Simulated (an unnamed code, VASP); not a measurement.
# One calculation of EuIr, two programs

```xyz
4
Lattice="0.0000 2.8917 2.8917 2.8917 0.0000 2.8917 5.7835 5.7835 0.0000" Properties=species:S:1:pos:R:3 pbc="T T T"
Eu    0.0000    0.0000    0.0000
Eu    2.8917    2.8917    0.0000
Ir    2.8917    2.8917    2.8917
Ir    5.7835    5.7835    2.8917
```

Alike in both runs: functional PBE; k mesh 6 × 6 × 3; collinear spin.

The unnamed code relaxed the structure, and its values are those at the end. VASP's run is a single point on that final structure, the one shown.

|  | VASP | unnamed code |
| --- | --- | --- |
| version | VASP 6.6.1 | unnamed code |
| potentials or method | VASP PAW PBE potentials, release 64 (Eu, Ir) | PAW plane waves |
| plane-wave cutoff (eV) | 520 | 420 |
| occupations | fermi-dirac, width 0.1 eV | fermi-dirac |
| valence electrons in the cell | 52 | 68 |

```tsv
	VASP	unnamed code	unnamed code less VASP
gap on the k mesh at the Fermi level (eV)	none	none	-
pressure (GPa)	0.1	0.0	-0.10
net moment per atom (μB)	2.99	2.99	0.000
size of the moment on the site where the two differ most (μB)	6.26	6.36	+0.100
```

Site moments also hang on the region over which each program counts them. A gap of «none» marks a metal or a gap that the smearing closes. VASP's potentials hold 52 valence electrons a cell and the unnamed code's 68, so a difference there can come from the potentials and not from the codes. The unnamed code's warnings: given moment on shells.

Spin-orbit coupling is off throughout.
